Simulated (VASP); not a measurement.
SiTe2 (1T sheet): single point with PBE

The system is SiTe2 (1T sheet), a slab with vacuum.

```xyz
3
Lattice="3.7973 0.0000 0.0000 -1.8986 3.2885 0.0000 0.0000 0.0000 30.2990" Properties=species:S:1:pos:R:3 pbc="T T T"
Si    0.0000    2.1924    9.0000
Te    1.8986    1.0962   10.6240
Te    0.0000    0.0000    7.3760
```

```
Program                : VASP 6.6.1
Task                   : single point
Functional             : PBE
Potentials or basis    : VASP PAW PBE potentials, release 64 (Si, Te)
Cutoff                 : 520 eV
k mesh                 : 12 × 12 × 1
Occupations            : gaussian, width 0.1 eV
Spin                   : no spin polarisation
Dipole correction      : yes
Further INCAR settings : ALGO = Normal; EDIFF = 1e-07; NBANDS = 15
```

* Largest force: 0.019 eV/Å
* Band gap on the k mesh: zero (band 8 reaches -2.23 eV, above the bottom of band 9 at -2.87 eV)

Forces on the atoms (eV/Å):
```
Si   0.000  0.000  0.000
Te   0.000  0.000  0.019
Te   0.000  0.000 -0.019
```

Levels at points of the mesh, in eV from the Fermi level:
```
           k point  band 5  band 6  band 7  band 8  band 9  band 10  band 11  band 12
(0.00, 0.00, 0.00)   -0.60   -0.60   -0.01   -0.01    1.26     3.00     3.22     3.22
(0.50, 0.00, 0.00)   -2.95   -2.75   -1.45   -0.53   -0.47     2.86     3.70     4.23
```

Run time: 3.6 min on 1 thread of Intel Xeon 6975P-C, on a shared host, peak memory 0.51 GiB.

Caveat: spin-orbit coupling is left out, which moves the levels of the heavy elements.
